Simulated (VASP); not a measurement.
# CS2: single point with PBE

System: CS2.

```
S C
1.0
     8.43433    0.00000    0.00000
     0.00000    8.43433    0.00000
     0.00000    0.00000    8.43433
S C
12 6
Direct
  0.80628 0.37235 0.35216
  0.71176 0.43206 0.99909
  0.04392 0.90322 0.29175
  0.94726 0.05519 0.96100
  0.34467 0.95773 0.74576
  0.09460 0.70648 0.61803
  0.38143 0.17254 0.32077
  0.54368 0.87548 0.16926
  0.21652 0.53149 0.10870
  0.13152 0.36728 0.78823
  0.73647 0.80462 0.66759
  0.49875 0.53140 0.59337
  0.75465 0.40651 0.17748
  0.00454 0.97977 0.12581
  0.21167 0.84700 0.66724
  0.46773 0.02635 0.23964
  0.17447 0.45621 0.94021
  0.62395 0.66539 0.63307
```

- Program: VASP 6.6.1
- Task: single point
- Functional: PBE
- Potentials or basis: VASP PAW PBE potentials, release 64 (S, C)
- Cutoff: 520 eV
- k mesh: 1 × 1 × 1
- Occupations: fermi-dirac, width 0.02 eV
- Spin: no spin polarisation
- Dipole correction: no
- Further INCAR settings: LREAL = Auto; ALGO = Normal; EDIFF = 1e-06; NBANDS = 63

```yaml
Pressure: -0.7 GPa
Largest_force: 3.165 eV/Å
```

Forces on the atoms (eV/Å):
```
S   -0.109  0.095 -0.396
S   -0.104  0.094  0.405
S   -0.116  0.511 -1.127
S    0.712 -0.814  1.791
S   -1.545 -0.911 -1.073
S    0.889  1.555  0.188
S    0.708 -0.961 -0.678
S    0.285 -0.321 -0.310
S   -0.358 -0.486 -1.710
S   -0.188 -0.601 -1.196
S    0.637  0.623  0.239
S    0.814  0.742  0.311
C    0.281 -0.201 -0.042
C   -0.832  0.312 -0.790
C    0.768 -0.680  0.955
C   -0.927  1.258  0.981
C    0.685  0.936  2.945
C   -1.599 -1.150 -0.493
```

Stress tensor (GPa, compression positive):
```
-0.35 -0.43 -0.79
-0.43 -0.50 -0.24
-0.79 -0.24 -1.29
```

Levels at points of the mesh, in eV from the Fermi level:
| k point | band 45 | band 46 | band 47 | band 48 | band 49 | band 50 | band 51 | band 52 |
| --- | --- | --- | --- | --- | --- | --- | --- | --- |
| (0.00, 0.00, 0.00) | -0.85 | -0.81 | -0.77 | -0.54 | 2.30 | 2.43 | 2.65 | 2.68 |

Wall time 75 s on 1 thread of Intel(R) Xeon(R) Platinum 8488C (Sapphire Rapids) (shared host), peak memory 0.53 GiB.

Caveat: the k points lie up to 0.74 Å⁻¹ apart; the atoms stand as in a frame of molecular dynamics.
